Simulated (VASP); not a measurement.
# SrBr (Fm-3m) in VASP: single point with PBE

Aim: the single point of SrBr with PBE.

Everything below comes from runs of VASP 6.6.1. Logs are shortened: lines on timing, memory, paths and dates and some standing lists are left out, and cuts for length are marked.

### Step 1. The cell of the first run

It takes space group Fm-3m (No. 225, cubic). Conventional cell: a = 5.933 Å, b = 5.933 Å, c = 5.933 Å, α = 90.00°, β = 90.00°, γ = 90.00°. Within 3.9 Å of Sr (site symmetry m-3m) lie 6 Br at 2.97 Å. Br (site symmetry m-3m) has 6 Sr at 2.97 Å within 3.9 Å.

### Step 2. Single point, PBE

File POSCAR:

```
SrBr
1.0
    0.0000000000      2.9665690000      2.9665690000
    2.9665690000      0.0000000000      2.9665690000
    2.9665690000      2.9665690000      0.0000000000
Sr Br
1 1
Direct
    0.0000000000      0.0000000000      0.0000000000
    0.5000000000      0.5000000000      0.5000000000
```

File INCAR.step1:

```
  PREC = Accurate
  ENCUT = 400
  EDIFF = 1E-6
  ISMEAR = -1
  SIGMA = 0.1
  LREAL = False
  LASPH = True
  NELM = 120
  ALGO = Normal
  ISIF = 2
  LWAVE = False
  LCHARG = True
  GGA = PE
  NBANDS = 16
  GGA_COMPAT = False
  NEDOS = 2001
  LORBIT = 11
```

File KPOINTS.step1:

```
regular mesh
0
Gamma
  10 10 10
```

File INCAR.step2:

```
  PREC = Accurate
  ENCUT = 400
  EDIFF = 1E-6
  ISMEAR = -5
  SIGMA = 0.1
  LREAL = False
  LASPH = True
  NELM = 120
  ALGO = Normal
  ISIF = 2
  LWAVE = False
  LCHARG = False
  GGA = PE
  LORBIT = 11
  NBANDS = 16
  NEDOS = 2001
  ICHARG = 11
  GGA_COMPAT = False
```

File KPOINTS.step2:

```
regular mesh
0
Gamma
  15 15 15
```

Potentials or basis: VASP PAW PBE potentials, release 64 (Sr_sv, Br).

Launch:

```console
$ cat potpaw_PBE.64/Sr_sv/POTCAR potpaw_PBE.64/Br/POTCAR > POTCAR
$ cp INCAR.step1 INCAR
$ cp KPOINTS.step1 KPOINTS
$ mpirun -np 1 vasp_std > vasp.out
$ cp INCAR.step2 INCAR
$ cp KPOINTS.step2 KPOINTS
$ mpirun -np 1 vasp_std > vasp.out
```

OUTCAR:

```text
PREC = Accurate
   ENCUT = 400
   EDIFF = 1E-6
   ISMEAR = -5
   LREAL = False
   LASPH = True
   NELM = 120
   ISIF = 2
   GGA = PE
   LORBIT = 11
   ICHARG = 11

 ion  position               nearest neighbor table
   1  0.000  0.000  0.000-   2 2.97   2 2.97   2 2.97   2 2.97   2 2.97   2 2.97
   2  0.500  0.500  0.500-   1 2.97   1 2.97   1 2.97   1 2.97   1 2.97   1 2.97

  LATTYP: Found a face centered cubic cell.
 ALAT       =     5.9331380000

  Lattice vectors:

 A1 = (   0.0000000000,   2.9665690000,   2.9665690000)
 A2 = (   2.9665690000,   0.0000000000,   2.9665690000)
 A3 = (   2.9665690000,   2.9665690000,   0.0000000000)

Analysis of symmetry for initial positions (statically):
=====================================================================
 Subroutine PRICEL returns:
 Original cell was already a primitive cell.

 Routine SETGRP: Setting up the symmetry group for a
 face centered cubic supercell.

 Subroutine GETGRP returns: Found 48 space group operations
 (whereof 48 operations were pure point group operations)
 out of a pool of 48 trial point group operations.

The static configuration has the point symmetry O_h .

Analysis of symmetry for dynamics (positions and initial velocities):
=====================================================================
 Subroutine PRICEL returns:
 Original cell was already a primitive cell.

 Routine SETGRP: Setting up the symmetry group for a
 face centered cubic supercell.

 Subroutine GETGRP returns: Found 48 space group operations
 (whereof 48 operations were pure point group operations)
 out of a pool of 48 trial point group operations.

The dynamic configuration has the point symmetry O_h .

 Subroutine INISYM returns: Found 48 space group operations
 (whereof 48 operations are pure point group operations),
 and found     1 'primitive' translations

----------------------------------------------------------------------------------------

                                     Primitive cell

  volume of cell :      52.2148

  direct lattice vectors                    reciprocal lattice vectors
     0.000000000  2.966569000  2.966569000    -0.168544875  0.168544875  0.168544875
     2.966569000  0.000000000  2.966569000     0.168544875 -0.168544875  0.168544875
     2.966569000  2.966569000  0.000000000     0.168544875  0.168544875 -0.168544875

  length of vectors
     4.195362114  4.195362114  4.195362114     0.291928286  0.291928286  0.291928286

  position of ions in fractional coordinates (direct lattice)
     0.000000000  0.000000000  0.000000000
     0.500000000  0.500000000  0.500000000

  ion indices of the primitive-cell ions
   primitive index   ion index
                 1           1
                 2           2

----------------------------------------------------------------------------------------

 KPOINTS: regular mesh

Automatic generation of k-mesh.
 Grid dimensions read from file:
 generate k-points for:   15   15   15

 Generating k-lattice:

  Cartesian coordinates                     Fractional coordinates (reciprocal lattice)
    -0.011236325  0.011236325  0.011236325     0.066666667  0.000000000  0.000000000
     0.011236325 -0.011236325  0.011236325     0.000000000  0.066666667  0.000000000
     0.011236325  0.011236325 -0.011236325     0.000000000  0.000000000  0.066666667

  Length of vectors
     0.019461886  0.019461886  0.019461886

  Shift w.r.t. Gamma in fractional coordinates (k-lattice)
     0.000000000  0.000000000  0.000000000

 TETIRR: Found    484 inequivalent tetrahedra from    20250

 Subroutine IBZKPT returns following result:
 ===========================================

 Found    120 irreducible k-points:

 Following reciprocal coordinates:
            Coordinates               Weight
  0.000000  0.000000  0.000000      1.000000
  0.066667  0.000000  0.000000      8.000000
  0.133333  0.000000  0.000000      8.000000
  0.200000  0.000000  0.000000      8.000000
  0.266667  0.000000  0.000000      8.000000
  0.333333  0.000000  0.000000      8.000000
[... 16 lines left out ...]
  0.133333  0.133333  0.000000      6.000000
  0.200000  0.133333  0.000000     24.000000
 [... further k-points ...]
   k-points           NKPTS =    120   k-points in BZ     NKDIM =    120   number of bands    NBANDS=     16
   number of dos      NEDOS =   2001   number of ions     NIONS =      2
   total plane-waves  NPLWV =  21952
   dimension x,y,z NGX =    28 NGY =   28 NGZ =   28
   dimension x,y,z NGXF=    56 NGYF=   56 NGZF=   56
   ions per type =               1   1
   NGX,Y,Z   is equivalent  to a cutoff of  11.10, 11.10, 11.10 a.u.
   NGXF,Y,Z  is equivalent  to a cutoff of  22.19, 22.19, 22.19 a.u.
 SYSTEM =  unknown system
   PREC   = accura    normal or accurate (medium, high low for compatibility)
   ISTART =      0    job   : 0-new  1-cont  2-samecut
   ICHARG =     11    charge: 1-file 2-atom 10-const
   ISPIN  =      1    spin polarized calculation?
   LNONCOLLINEAR =      F non collinear calculations
   LSORBIT =      F    spin-orbit coupling
   LASPH  =      T    aspherical Exc in radial PAW
   ENCUT  =  400.0 eV  29.40 Ry    5.42 a.u.   6.84  6.84  6.84*2*pi/ulx,y,z
   NELM   =    120;   NELMIN=  2; NELMDL=  0     # of ELM steps
   EDIFF  = 0.1E-05   stopping-criterion for ELM
   LREAL  =      F    real-space projection
   EDIFFG = 0.1E-04   stopping-criterion for IOM
   NSW    =      0    number of steps for IOM
   IBRION =     -1    ionic relax: 0-MD 1-quasi-New 2-CG
   NFREE  =      0    steps in history (QN), initial steepest desc. (CG)
   ISIF   =      2    stress and relaxation
   ISYM   =      2    0-nonsym 1-usesym 2-fastsym
   POTIM  = 0.5000    time-step for ionic-motion
   TEBEG  =    0.0;   TEEND  =   0.0 temperature during run
   PSTRESS=    0.0 pullay stress
   NELECT =      17.0000    total number of electrons
   NUPDOWN=      -1.0000    fix difference up-down
   EMIN   =  10.00;   EMAX   =-10.00  energy-range for DOS
   EFERMI =   0.00;   METHOD = LEGACY
   ISMEAR =    -5;   SIGMA  =   0.10  broadening in eV -4-tet -1-fermi 0-gaus
   EFERMI_NEDOS =   21; number of points for ismear=-14 and -15
   IALGO  =     38    algorithm
   IMIX   =      4    mixing-type and parameters
     AMIX     =   0.40;   BMIX     =  1.00
     AMIX_MAG =   1.60;   BMIX_MAG =  1.00
  volume/ion in A,a.u.               =      26.11       176.18
  Fermi-wavevector in a.u.,A,eV,Ry     =   1.126229  2.128264 17.257516  1.268392
  Thomas-Fermi vector in A             =   2.262910
   LORBIT       =     11    0 simple, 1 ext, 2 COOP (PROOUT), +10 PAW based schemes
   GGA     = PE    functional components
   LHFCALC =     F    Hartree Fock is set to
   AEXX    =    0.0000 exact exchange contribution
   IVDW    =     0    specifies the selected vdW correction
   LEPSILON=     F    determine dielectric tensor
   LRPA    =     F    only Hartree local field effects (RPA)
 non-spin polarized calculation
 Fermi weights with tetrahedron method with Bloechl corrections
  energy-cutoff  :      400.00
  volume of cell :       52.21
 maximum number of plane-waves:       963

 number of electron      17.0000001 magnetization

 Free energy of the ion-electron system (eV)
  ---------------------------------------------------
  ext. energy  EPLUGINS =         0.00000000
  ---------------------------------------------------
  free energy    TOTEN  =        -5.62649954 eV

  energy without entropy =       -5.62649954  energy(sigma->0) =       -5.62649954

 E-fermi :   6.2606     XC(G=0):  -9.5687

 val. band max:        6.2433214068   @ k =   0.2000   0.0000   0.0000
 cond. band min:       6.1999096512   @ k =   0.2000   0.1333   0.0667
 fundamental gap:     -0.0434117557
 Fermi energy:         6.2605648699

 k-point     1 :       0.0000    0.0000    0.0000
  band No.  band energies     occupation
      1     -30.5353      2.00000
      2     -12.5642      2.00000
      3     -12.5642      2.00000
      4     -12.5642      2.00000
      5     -12.4653      2.00000
      6       0.3823      2.00000
[... 8 lines left out ...]
     15      11.7159      0.00000
     16      18.0748      0.00000

 k-point     2 :       0.0667    0.0000    0.0000
  band No.  band energies     occupation
      1     -30.5341      2.00000
      2     -12.8006      2.00000
      3     -12.5649      2.00000
      4     -12.5649      2.00000
      5     -12.2202      2.00000
      6       0.2408      2.00000
[... 8 lines left out ...]
     15      11.9388      0.00000
     16      17.4422      0.00000

 k-point     3 :       0.1333    0.0000    0.0000
  band No.  band energies     occupation
      1     -30.5307      2.00000
      2     -13.0609      2.00000
      3     -12.5672      2.00000
      4     -12.5672      2.00000
      5     -11.9350      2.00000
      6      -0.1168      2.00000
[... 8 lines left out ...]
     15      12.5557      0.00000
     16      16.3174      0.00000

 k-point     4 :       0.2000    0.0000    0.0000
  band No.  band energies     occupation
      1     -30.5256      2.00000
      2     -13.2941      2.00000
      3     -12.5705      2.00000
      4     -12.5705      2.00000
      5     -11.6643      2.00000
      6      -0.5660      2.00000
[... 8 lines left out ...]
     15      13.3876      0.00000
     16      15.2900      0.00000

 k-point     5 :       0.2667    0.0000    0.0000
  band No.  band energies     occupation
      1     -30.5199      2.00000
      2     -13.4910      2.00000
      3     -12.5742      2.00000
      4     -12.5742      2.00000
      5     -11.4227      2.00000
      6      -1.0099      2.00000
[... 8 lines left out ...]
     15      13.6161      0.00000
     16      14.8534      0.00000

 k-point     6 :       0.3333    0.0000    0.0000
  band No.  band energies     occupation
      1     -30.5143      2.00000
      2     -13.6448      2.00000
      3     -12.5778      2.00000
      4     -12.5778      2.00000
      5     -11.2246      2.00000
      6      -1.3870      2.00000
[... 8 lines left out ...]
     15      13.1619      0.00000
     16      13.7628      0.00000
[... 267 lines left out ...]
 k-point    21 :      -0.1333    0.0667    0.0000
  band No.  band energies     occupation
      1     -30.5282      2.00000
      2     -13.1720      2.00000
      3     -12.5861      2.00000
      4     -12.5613      2.00000
      5     -11.8000      2.00000
      6      -0.3677      2.00000
[... 8 lines left out ...]
     15      12.9811      0.00000
     16      15.5246      0.00000

 k-point    22 :      -0.0667    0.0667    0.0000
  band No.  band energies     occupation
      1     -30.5322      2.00000
      2     -12.9616      2.00000
      3     -12.5759      2.00000
      4     -12.5619      2.00000
      5     -12.0409      2.00000
      6       0.0064      2.00000
[... 8 lines left out ...]
     15      12.2889      0.00000
     16      16.6717      0.00000

 k-point    23 :       0.1333    0.1333    0.0000
  band No.  band energies     occupation
      1     -30.5292      2.00000
      2     -13.0804      2.00000
      3     -12.5863      2.00000
      4     -12.5863      2.00000
      5     -11.8845      2.00000
      6      -0.3872      2.00000
[... 8 lines left out ...]
     15      12.7878      0.00000
     16      16.2518      0.00000

 k-point    24 :       0.2000    0.1333    0.0000
  band No.  band energies     occupation
      1     -30.5255      2.00000
      2     -13.2108      2.00000
      3     -12.5963      2.00000
      4     -12.5917      2.00000
      5     -11.7342      2.00000
      6      -0.6647      2.00000
[... 8 lines left out ...]
     15      13.4120      0.00000
     16      15.2960      0.00000

 [... further k-points ...]

------------------------ aborting loop because EDIFF is reached ----------------------------------------

  FORCE on cell =-STRESS in cart. coord.  units (eV):
  Direction    XX          YY          ZZ          XY          YZ          ZX
  --------------------------------------------------------------------------------------
  -------------------------------------------------------------------------------------
  Total        2.8366684      2.8366684      2.8366684     -0.0000000     -0.0000000      0.0000000
  in kB       87.0413861     87.0413861     87.0413861     -0.0000000     -0.0000000      0.0000000
  external PRESSURE =      87.0413861 kB  Pullay stress =       0.0000000 kB

 VOLUME and BASIS-vectors are now :
 -----------------------------------------------------------------------------
  energy-cutoff  :      400.00
  volume of cell :       52.21
      direct lattice vectors                 reciprocal lattice vectors
     0.000000000  2.966569000  2.966569000    -0.168544875  0.168544875  0.168544875
     2.966569000  0.000000000  2.966569000     0.168544875 -0.168544875  0.168544875
     2.966569000  2.966569000  0.000000000     0.168544875  0.168544875 -0.168544875

 POSITION                                       TOTAL-FORCE (eV/Angst)
 -----------------------------------------------------------------------------------
      0.00000      0.00000      0.00000        -0.000000     -0.000000      0.000000
      2.96657      2.96657      2.96657         0.000000      0.000000     -0.000000
 -----------------------------------------------------------------------------------
    total drift:                                0.000000      0.000000      0.000000

  FREE ENERGIE OF THE ION-ELECTRON SYSTEM (eV)
  ---------------------------------------------------
  free  energy   TOTEN  =        -5.6264995351 eV

  energy  without entropy=       -5.6264995351  energy(sigma->0) =       -5.62649954

 total charge

# of ion       s       p       d       tot
------------------------------------------
    1        2.006   5.764   0.371   8.142
    2        1.609   3.299   0.051   4.959
--------------------------------------------------
tot          3.615   9.063   0.423  13.101
```

Run time: 66 s. Hardware: 1 thread of Intel Xeon (Emerald Rapids), shared host; peak memory 0.2 GiB.

What came out:

```yaml
Valence_electrons_inside_the_program's_atomic_spheres: Sr 8.14; Br 4.96
```

Caveat: an odd number of electrons without spin polarisation forces a metal; a magnetic or distorted state may lie lower.
